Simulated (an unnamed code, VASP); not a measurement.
**Two plane-wave programs on Mg2O3**

File INCAR:

```
PREC = Accurate
ENCUT = 600
EDIFF = 1E-7
ISMEAR = 0
SIGMA = 0.2
LREAL = F
LASPH = T
NELM = 80
ALGO = Normal
ISIF = 3
LWAVE = F
LCHARG = F
GGA = PE
IBRION = 2
NSW = 36
EDIFFG = -0.08
```

KPOINTS

```
Automatic mesh
0
Gamma
  6 6 3
```

The input POSCAR:

```
Mg2O3
1.0
    1.4602234500     -4.7709303000      0.0000000000
    1.4602234500      4.7709303000      0.0000000000
    0.0000000000      0.0000000000      7.1096872500
Mg O
4 6
Direct
    0.2441659600      0.7558340400      0.7500000000
    0.7558340400      0.2441659600      0.2500000000
    0.5000000000      0.5000000000      0.0000000000
    0.5000000000      0.5000000000      0.5000000000
    0.5991685400      0.4008314600      0.7500000000
    0.8568716600      0.1431283400      0.9295033800
    0.4008314600      0.5991685400      0.2500000000
    0.1431283400      0.8568716600      0.0704966200
    0.8568716600      0.1431283400      0.5704966200
    0.1431283400      0.8568716600      0.4295033800
```

Input for the unnamed code:

```yaml
crystal:
  lattice:
    - [1.46022345, -4.7709303, 0.0]
    - [1.46022345, 4.7709303, 0.0]
    - [0.0, 0.0, 7.10968725]
  atoms:
    - { symbol: Mg, position: [0.24416596, 0.75583404, 0.75] }
    - { symbol: Mg, position: [0.75583404, 0.24416596, 0.25] }
    - { symbol: Mg, position: [0.5, 0.5, 0.0] }
    - { symbol: Mg, position: [0.5, 0.5, 0.5] }
    - { symbol: O, position: [0.59916854, 0.40083146, 0.75] }
    - { symbol: O, position: [0.85687166, 0.14312834, 0.92950338] }
    - { symbol: O, position: [0.40083146, 0.59916854, 0.25] }
    - { symbol: O, position: [0.14312834, 0.85687166, 0.07049662] }
    - { symbol: O, position: [0.85687166, 0.14312834, 0.57049662] }
    - { symbol: O, position: [0.14312834, 0.85687166, 0.42950338] }
basis:
  ecutwfc: 420
kpoints:
  mp_grid: { grid: [6, 6, 3] }
hamiltonian:
  xc: pbe
scf:
  occupations: { method: gaussian, width: 0.2 }
  lower_state_search: "off"
output:
  forces: true
  stress: true
  eigenvalues: true
relax:
  adjacent_minimum: "off"
  f_tol: 0.08
  max_steps: 16
  cell: { stress_tol: 0.8 }
```

Change from the starting cell: species swapped into the Cr3C2 type (Cmcm, No. 63).

Alike in both runs: task relaxation of cell and atoms; functional PBE; k mesh 6 × 6 × 3; occupations gaussian, width 0.2 eV; no spin polarisation.

```csv
,VASP,unnamed code
version,VASP 6.6.1,unnamed code
potentials or method,"VASP PAW PBE potentials, release 64 (Mg, O)","scalar-relativistic, plane waves, PAW"
plane-wave cutoff (eV),600,420
valence electrons in the cell,44,76
```

|  | VASP | unnamed code | unnamed code less VASP |
| --- | --- | --- | --- |
| gap on the k mesh at the Fermi level, each at its own relaxed structure (eV) | 2.73 | 2.81 | +0.083 |
| relaxed volume (Å³/atom) | 10.16 | 10.17 | +0.012 |
| relaxed length of the cell vector where the two differ most in proportion (Å) | 5.462 | 5.466 | +0.0043 |

VASP's potentials hold 44 valence electrons a cell and the unnamed code's 76, so a difference there can come from the potentials and not from the codes.

How long it took:

|  | unnamed code | VASP |
| --- | --- | --- |
| wall time | 36 s | not given |
| run on | 1 thread | 1 core |
| processor | Intel Xeon 6975P-C (Granite Rapids) | Intel Xeon 6975P-C (Granite Rapids) |
| launch command | `dft run input.yaml --threads 1 --pin off --max-ram 2560MiB --backend cpu --events-out ev --progress --plain --runs-dir out` | `mpirun -np 1 vasp_std > vasp.out` |

Each time is that of a single run on a shared host, so it is rough. The unnamed code's time covers its whole relaxation, of 11 steps. The unnamed code was a development build.
